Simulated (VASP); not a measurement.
Crystal: Mg3O (L12 type).

```xyz
4
Lattice="4.1568 0.0000 0.0000 0.0000 4.1568 0.0000 0.0000 0.0000 4.1568" Properties=species:S:1:pos:R:3 pbc="T T T"
O     0.0000    0.0000    0.0000
Mg    0.0000    2.0784    2.0784
Mg    2.0784    0.0000    2.0784
Mg    2.0784    2.0784    0.0000
```

* Program: VASP 6.6.1
* Task: relaxation of cell and atoms
* Functional: PBE
* Potentials or basis: VASP PAW PBE potentials, release 64 (O, Mg)
* Cutoff: 600 eV
* k mesh: 9 × 9 × 9
* Occupations: fermi-dirac, width 0.05 eV
* Spin: no spin polarisation

At the start: pressure -1.4 GPa; volume 17.96 Å³/atom.

**Question.** How do energy, volume and symmetry change on relaxing?

**Answer.** Over 3 steps the energy falls by 2.3 meV/atom and the volume is 17.45 Å³/atom (-2.8 %); space group Pm-3m (No. 221, to 0.1 Å) before and after.

The path:
```
step  energy change (eV)  largest force (eV/Å)  pressure (GPa)  volume (Å³)
   1              0.0000                0.0000           -1.38        71.83
   2             -0.0086                0.0000           -0.32        70.23
   3             -0.0091                0.0000           -0.01        69.79
```

Final structure:
```yaml
crystal:
  lattice:
    - [4.11720, 0.00000, 0.00000]
    - [0.00000, 4.11720, 0.00000]
    - [0.00000, 0.00000, 4.11720]
  atoms:
    - { symbol: O, position: [0.00000, 0.00000, 0.00000] }
    - { symbol: Mg, position: [0.00000, 0.50000, 0.50000] }
    - { symbol: Mg, position: [0.50000, 0.00000, 0.50000] }
    - { symbol: Mg, position: [0.50000, 0.50000, 0.00000] }
```

The PBE cell relaxation behind this (4 atoms in its input) needed 2 min on one MPI rank of Intel Xeon (Emerald Rapids). The command was `mpirun -np 1 vasp_std > vasp.out`. The host was shared with other jobs.
